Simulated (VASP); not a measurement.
# Cd (Pm-3n) in VASP: relaxation of cell and atoms with LDA

Aim: the relaxation of cell and atoms of Cd with LDA.

Everything below comes from runs of VASP 6.6.1. Logs are shortened: lines on timing, memory, paths and dates and some standing lists are left out, and cuts for length are marked.

## Step 1: The cell of the first run

It takes space group Pm-3n (No. 223, cubic). The conventional cell has a = 5.569 Å, b = 5.569 Å, c = 5.569 Å, α = 90.00°, β = 90.00°, γ = 90.00°. Cd (site symmetry m-3) has 12 Cd at 3.11 Å within 4.1 Å. Within 3.7 Å of Cd (site symmetry -4m2) lie 14 Cd at 2.78 to 3.41 Å.

## Step 2: Relaxation of cell and atoms, LDA

File INCAR:

```
ALGO = Normal
EDIFF = 1E-7
EDIFFG = -0.01
ENCUT = 630
GGA = CA
GGA_COMPAT = False
IBRION = 2
ISIF = 3
ISMEAR = -1
LASPH = True
LCHARG = False
LREAL = False
LWAVE = False
NELM = 120
NELMIN = 4
NSW = 80
PREC = Accurate
SIGMA = 0.1
```

File KPOINTS:

```
k-points
0
Gamma
  5 5 5
```

File POSCAR:

```
Cd
1.0
    5.5686472891      0.0000000000      0.0000000000
    0.0000000000      5.5686472891      0.0000000000
    0.0000000000      0.0000000000      5.5686472891
Cd
8
Direct
    0.0000000000      0.0000000000      0.0000000000
    0.5000000000      0.5000000000      0.5000000000
    0.2500000000      0.0000000000      0.5000000000
    0.7500000000      0.0000000000      0.5000000000
    0.5000000000      0.2500000000      0.0000000000
    0.5000000000      0.7500000000      0.0000000000
    0.0000000000      0.5000000000      0.2500000000
    0.0000000000      0.5000000000      0.7500000000
```

Potentials or basis: VASP PAW LDA potentials, release 64 (Cd_sv_GW).

The run is started by

```
> cat potpaw_LDA.64/Cd_sv_GW/POTCAR > POTCAR
> mpirun -np 1 vasp_std > vasp.out
```

OUTCAR:

```text
EDIFF = 1E-7
   EDIFFG = -0.01
   ENCUT = 630
   GGA = CA
   IBRION = 2
   ISIF = 3
   ISMEAR = -1
   LASPH = True
   LREAL = False
   NELM = 120
   NELMIN = 4
   NSW = 80
   PREC = Accurate

 ion  position               nearest neighbor table
   1  0.000  0.000  0.000-
   2  0.500  0.500  0.500-
   3  0.250  0.000  0.500-
   4  0.750  0.000  0.500-
   5  0.500  0.250  0.000-
   6  0.500  0.750  0.000-
   7  0.000  0.500  0.250-
   8  0.000  0.500  0.750-

  LATTYP: Found a simple cubic cell.
 ALAT       =     5.5686472891

  Lattice vectors:

 A1 = (   5.5686472891,   0.0000000000,   0.0000000000)
 A2 = (   0.0000000000,   5.5686472891,   0.0000000000)
 A3 = (   0.0000000000,   0.0000000000,   5.5686472891)

Analysis of symmetry for initial positions (statically):
=====================================================================
 Subroutine PRICEL returns:
 Original cell was already a primitive cell.

 Routine SETGRP: Setting up the symmetry group for a
 simple cubic supercell.

 Subroutine GETGRP returns: Found 48 space group operations
 (whereof 24 operations were pure point group operations)
 out of a pool of 48 trial point group operations.

The static configuration has the point symmetry T_h .
 The point group associated with its full space group is O_h .

Analysis of symmetry for dynamics (positions and initial velocities):
=====================================================================
 Subroutine PRICEL returns:
 Original cell was already a primitive cell.

 Routine SETGRP: Setting up the symmetry group for a
 simple cubic supercell.

 Subroutine GETGRP returns: Found 48 space group operations
 (whereof 24 operations were pure point group operations)
 out of a pool of 48 trial point group operations.

The dynamic configuration has the point symmetry T_h .
 The point group associated with its full space group is O_h .

 Subroutine INISYM returns: Found 48 space group operations
 (whereof 24 operations are pure point group operations),
 and found     1 'primitive' translations

----------------------------------------------------------------------------------------

                                     Primitive cell

  volume of cell :     172.6828

  direct lattice vectors                    reciprocal lattice vectors
     5.568647289  0.000000000  0.000000000     0.179576825  0.000000000  0.000000000
     0.000000000  5.568647289  0.000000000     0.000000000  0.179576825  0.000000000
     0.000000000  0.000000000  5.568647289     0.000000000  0.000000000  0.179576825

  length of vectors
     5.568647289  5.568647289  5.568647289     0.179576825  0.179576825  0.179576825

  position of ions in fractional coordinates (direct lattice)
     0.000000000  0.000000000  0.000000000
     0.500000000  0.500000000  0.500000000
     0.250000000  0.000000000  0.500000000
     0.750000000  0.000000000  0.500000000
     0.500000000  0.250000000  0.000000000
     0.500000000  0.750000000  0.000000000
     0.000000000  0.500000000  0.250000000
     0.000000000  0.500000000  0.750000000

  ion indices of the primitive-cell ions
   primitive index   ion index
                 1           1
                 2           2
                 3           3
                 4           4
                 5           5
                 6           6
                 7           7
                 8           8

----------------------------------------------------------------------------------------

 KPOINTS: k-points

Automatic generation of k-mesh.
 Grid dimensions read from file:
 generate k-points for:    5    5    5

 Generating k-lattice:

  Cartesian coordinates                     Fractional coordinates (reciprocal lattice)
     0.035915365  0.000000000  0.000000000     0.200000000  0.000000000  0.000000000
     0.000000000  0.035915365  0.000000000     0.000000000  0.200000000  0.000000000
     0.000000000  0.000000000  0.035915365     0.000000000  0.000000000  0.200000000

  Length of vectors
     0.035915365  0.035915365  0.035915365

  Shift w.r.t. Gamma in fractional coordinates (k-lattice)
     0.000000000  0.000000000  0.000000000

 Subroutine IBZKPT returns following result:
 ===========================================

 Found     10 irreducible k-points:

 Following reciprocal coordinates:
            Coordinates               Weight
  0.000000  0.000000  0.000000      1.000000
  0.200000  0.000000  0.000000      6.000000
  0.400000  0.000000  0.000000      6.000000
  0.200000  0.200000  0.000000     12.000000
  0.400000  0.200000  0.000000     24.000000
  0.400000  0.400000  0.000000     12.000000
  0.200000  0.200000  0.200000      8.000000
  0.400000  0.200000  0.200000     24.000000
  0.400000  0.400000  0.200000     24.000000
  0.400000  0.400000  0.400000      8.000000
   k-points           NKPTS =     10   k-points in BZ     NKDIM =     10   number of bands    NBANDS=     96
   number of dos      NEDOS =    301   number of ions     NIONS =      8
   total plane-waves  NPLWV = 110592
   dimension x,y,z NGX =    48 NGY =   48 NGZ =   48
   dimension x,y,z NGXF=    96 NGYF=   96 NGZF=   96
   ions per type =               8
   NGX,Y,Z   is equivalent  to a cutoff of  14.33, 14.33, 14.33 a.u.
   NGXF,Y,Z  is equivalent  to a cutoff of  28.66, 28.66, 28.66 a.u.
 SYSTEM =  unknown system
   PREC   = accura    normal or accurate (medium, high low for compatibility)
   ISTART =      0    job   : 0-new  1-cont  2-samecut
   ICHARG =      2    charge: 1-file 2-atom 10-const
   ISPIN  =      1    spin polarized calculation?
   LNONCOLLINEAR =      F non collinear calculations
   LSORBIT =      F    spin-orbit coupling
   LASPH  =      T    aspherical Exc in radial PAW
   ENCUT  =  630.0 eV  46.30 Ry    6.80 a.u.  11.40 11.40 11.40*2*pi/ulx,y,z
   NELM   =    120;   NELMIN=  4; NELMDL= -5     # of ELM steps
   EDIFF  = 0.1E-06   stopping-criterion for ELM
   LREAL  =      F    real-space projection
   EDIFFG = -.1E-01   stopping-criterion for IOM
   NSW    =     80    number of steps for IOM
   IBRION =      2    ionic relax: 0-MD 1-quasi-New 2-CG
   NFREE  =      1    steps in history (QN), initial steepest desc. (CG)
   ISIF   =      3    stress and relaxation
   ISYM   =      2    0-nonsym 1-usesym 2-fastsym
   POTIM  = 0.5000    time-step for ionic-motion
   TEBEG  =    0.0;   TEEND  =   0.0 temperature during run
   PSTRESS=    0.0 pullay stress
   NELECT =     160.0000    total number of electrons
   NUPDOWN=      -1.0000    fix difference up-down
   EMIN   =  10.00;   EMAX   =-10.00  energy-range for DOS
   EFERMI =   0.00;   METHOD = LEGACY
   ISMEAR =    -1;   SIGMA  =   0.10  broadening in eV -4-tet -1-fermi 0-gaus
   EFERMI_NEDOS =   21; number of points for ismear=-14 and -15
   IALGO  =     38    algorithm
   IMIX   =      4    mixing-type and parameters
     AMIX     =   0.40;   BMIX     =  1.00
     AMIX_MAG =   1.60;   BMIX_MAG =  1.00
  volume/ion in A,a.u.               =      21.59       145.67
  Fermi-wavevector in a.u.,A,eV,Ry     =   1.595996  3.015995 34.656801  2.547203
  Thomas-Fermi vector in A             =   2.693828
   LORBIT       =      0    0 simple, 1 ext, 2 COOP (PROOUT), +10 PAW based schemes
   GGA     = CA    functional components
   LHFCALC =     F    Hartree Fock is set to
   AEXX    =    0.0000 exact exchange contribution
   IVDW    =     0    specifies the selected vdW correction
   LEPSILON=     F    determine dielectric tensor
   LRPA    =     F    only Hartree local field effects (RPA)
 conjugate gradient relaxation of ions
 non-spin polarized calculation
  energy-cutoff  :      630.00
  volume of cell :      172.68
 maximum number of plane-waves:      6226
 NGX is ok and might be reduce to    48

--------------------------------------- Ionic step        1  -------------------------------------------

 number of electron     160.0000108 magnetization

 Free energy of the ion-electron system (eV)
  ---------------------------------------------------
  ext. energy  EPLUGINS =         0.00000000
  ---------------------------------------------------
  free energy    TOTEN  =       -11.78933565 eV

  energy without entropy =      -11.66723057  energy(sigma->0) =      -11.72828311

------------------------ aborting loop because EDIFF is reached ----------------------------------------

  FORCE on cell =-STRESS in cart. coord.  units (eV):
  Direction    XX          YY          ZZ          XY          YZ          ZX
  --------------------------------------------------------------------------------------
  -------------------------------------------------------------------------------------
  Total       -4.0583666     -4.0583666     -4.0583666      0.0000000      0.0000000     -0.0000000
  in kB      -37.6541390    -37.6541390    -37.6541390      0.0000000      0.0000000     -0.0000000
  external PRESSURE =     -37.6541390 kB  Pullay stress =       0.0000000 kB
[... 69 lines left out ...]
  energy  without entropy=      -11.8120296489  energy(sigma->0) =      -11.86424365

--------------------------------------- Ionic step        3  -------------------------------------------

 number of electron     159.9999965 magnetization

 Free energy of the ion-electron system (eV)
  ---------------------------------------------------
  ext. energy  EPLUGINS =         0.00000000
  ---------------------------------------------------
  free energy    TOTEN  =       -11.92088377 eV

  energy without entropy =      -11.81324343  energy(sigma->0) =      -11.86706360

 E-fermi :   6.8444     XC(G=0): -12.0396

 val. band max:        6.7345174066   @ k =   0.2000   0.2000   0.2000
 cond. band min:       6.8503534364   @ k =   0.4000   0.2000   0.2000
 fundamental gap:      0.1158360298
 Fermi energy:         6.8444195248

 k-point     1 :       0.0000    0.0000    0.0000
  band No.  band energies     occupation
      1     -95.6976      2.00000
      2     -95.6972      2.00000
      3     -95.6808      2.00000
      4     -95.6803      2.00000
      5     -95.6803      2.00000
      6     -95.6722      2.00000
[... 939 lines left out ...]
     91      13.2167      0.00000
     92      13.3730      0.00000
 [bands above 92 left out]

------------------------ aborting loop because EDIFF is reached ----------------------------------------

  FORCE on cell =-STRESS in cart. coord.  units (eV):
  Direction    XX          YY          ZZ          XY          YZ          ZX
  --------------------------------------------------------------------------------------
  -------------------------------------------------------------------------------------
  Total       -0.0038966     -0.0038966     -0.0038966     -0.0000000      0.0000000      0.0000000
  in kB       -0.0385122     -0.0385122     -0.0385122     -0.0000000      0.0000000      0.0000000
  external PRESSURE =      -0.0385122 kB  Pullay stress =       0.0000000 kB
[... 23 lines left out ...]
  FREE ENERGIE OF THE ION-ELECTRON SYSTEM (eV)
  ---------------------------------------------------
  free  energy   TOTEN  =       -11.9208837665 eV

  energy  without entropy=      -11.8132434319  energy(sigma->0) =      -11.86706360

 reached required accuracy - stopping structural energy minimisation
```

Run time: 11 min. Hardware: 1 thread of Intel Xeon Platinum 8375C at 2.90GHz (Ice Lake), shared host; peak memory 0.36 GiB.

What came out:

```
Free energy                           : -11.9209 eV
Relaxed volume                        : 20.26 Å³/atom
Relaxed cell                          : a = 5.453 Å, b = 5.453 Å, c = 5.453 Å, α = 90.00°, β = 90.00°, γ = 90.00°
Space group after relaxing (to 0.1 Å) : Pm-3n (No. 223)
Energy gained by relaxing             : 16.4 meV/atom
Ionic steps                           : 3
Pressure after relaxing               : 0.0 GPa
Band gap on the k mesh                : zero (bands 80 and 81 overlap by 2.17 eV)
```

Step by step:
| step | energy change (eV) | largest force (eV/Å) | pressure (GPa) | volume (Å³) |
| --- | --- | --- | --- | --- |
| 1 | 0.0000 | 0.0000 | -3.77 | 172.68 |
| 2 | -0.1271 | 0.0000 | 0.79 | 160.31 |
| 3 | -0.1315 | 0.0000 | 0.00 | 162.11 |

Final structure:
```yaml
crystal:
  lattice:
    - [5.45257, 0.00000, 0.00000]
    - [0.00000, 5.45257, 0.00000]
    - [0.00000, 0.00000, 5.45257]
  atoms:
    - { symbol: Cd, position: [0.00000, 0.00000, 0.00000] }
    - { symbol: Cd, position: [0.50000, 0.50000, 0.50000] }
    - { symbol: Cd, position: [0.25000, 0.00000, 0.50000] }
    - { symbol: Cd, position: [0.75000, 0.00000, 0.50000] }
    - { symbol: Cd, position: [0.50000, 0.25000, 0.00000] }
    - { symbol: Cd, position: [0.50000, 0.75000, 0.00000] }
    - { symbol: Cd, position: [0.00000, 0.50000, 0.25000] }
    - { symbol: Cd, position: [0.00000, 0.50000, 0.75000] }
```

The gap in the log of VASP goes by the Fermi energy; the results here count the filled bands.